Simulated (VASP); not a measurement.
Write the native input for VASP 6.6.1 that does the following.

| Item | Value |
| --- | --- |
| Task | single point |
| Functional | PBE |
| Dispersion | D3(BJ) |
| Potentials or basis | VASP PAW PBE potentials, release 64 (Zr_sv, B) |
| Cutoff | 520 eV |
| k mesh | 18 × 18 × 12 |
| Occupations | gaussian, width 0.1 eV |
| Spin | no spin polarisation |
| Dipole correction | no |
| Further INCAR settings | ALGO = Normal; EDIFF = 1e-07; NBANDS = 16 |

The structure of ZrB2 lies in POSCAR:

```
ZrB2
1.0
    3.1447172425      0.0000000000      0.0000000000
   -1.5723586212      2.7234050197      0.0000000000
    0.0000000000      0.0000000000      3.5098691945
Zr B
1 2
Direct
    0.0000000000      0.0000000000      0.0000000000
    0.3333333333      0.6666666667      0.5000000000
    0.6666666667      0.3333333333      0.5000000000
```

The input as run:

INCAR

```
SYSTEM = ZrB2
ALGO = Normal ; EDIFF = 1E-7
ENCUT = 520 ; GGA = PE
ISIF = 2 ; ISMEAR = 0
IVDW = 12 ; LASPH = .TRUE.
LCHARG = .TRUE. ; LELF = .TRUE.
LREAL = .FALSE. ; LVHAR = .TRUE.
LWAVE = .FALSE. ; NBANDS = 16
NELM = 100 ; PREC = Accurate
SIGMA = 0.1
```

KPOINTS

```
k-points
0
G
  18 18 12
  0 0 0
```

Potentials or basis: VASP PAW PBE potentials, release 64 (Zr_sv, B).

Launch:

```bash
$ cat potpaw_PBE.64/Zr_sv/POTCAR potpaw_PBE.64/B/POTCAR > POTCAR
$ mpirun -np 1 vasp_std > vasp.out
```

It gave:

| Item | Value |
| --- | --- |
| Pressure | 0.1 GPa |
| Band gap on the k mesh | zero (bands 9 and 10 overlap by 1.32 eV) |
| Dispersion energy per atom | -0.399 eV |

Run time: 2.8 min on 1 thread of Oxide Virtual Turin-like Processor, with other jobs on the host, peak memory 0.21 GiB.
